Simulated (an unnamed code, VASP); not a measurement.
**Si2As2O in VASP and in the unnamed code**

```
CELL_PARAMETERS angstrom
-2.57650 2.57650 3.24173
2.57650 -2.57650 3.24173
2.57650 2.57650 -3.24173
ATOMIC_POSITIONS crystal
Si 0.25000 0.75000 0.50000
Si 0.75000 0.25000 0.50000
As 0.29327 0.29327 0.00000
As 0.70673 0.70673 0.00000
O 0.00000 0.00000 0.00000
```

Change from the starting cell: species swapped into the PrAs2Pd2 type (I4/mmm, No. 139).

Alike in both runs: functional PBE; k mesh 6 × 6 × 6; occupations gaussian, width 0.1 eV; no spin polarisation.

The unnamed code relaxed the structure, and its values are those at the end. VASP's run is a single point on that final structure, the one shown.

```csv
,VASP,unnamed code
version,VASP 6.6.1,unnamed code
potentials or method,"VASP PAW PBE potentials, release 64 (Si, As, O)","scalar-relativistic, plane waves, PAW"
plane-wave cutoff (eV),520,420
valence electrons in the cell,24,44
```

|  | VASP | unnamed code | unnamed code less VASP |
| --- | --- | --- | --- |
| gap on the k mesh at the Fermi level (eV) | none | none | - |
| pressure (GPa) | 0.3 | 0.1 | -0.24 |
| rms of the force components (eV/Å) | 0.010 | 0.014 | +0.0043 |

A gap of «none» marks a metal or a gap that the smearing closes. VASP's potentials hold 24 valence electrons a cell and the unnamed code's 44, so a difference there can come from the potentials and not from the codes.

Cost of the runs:

- unnamed code: 211 s of wall time on 1 thread of an Intel Xeon at 2.5 GHz (Skylake/Cascade Lake), started by `dft run input.yaml --threads 1 --pin off --max-ram 2560MiB --backend cpu --events-out ev --progress --plain --runs-dir out`.

Each run was timed once on a shared host, so it is rough. The unnamed code's time covers its whole relaxation, of 22 steps. The unnamed code was a development build.
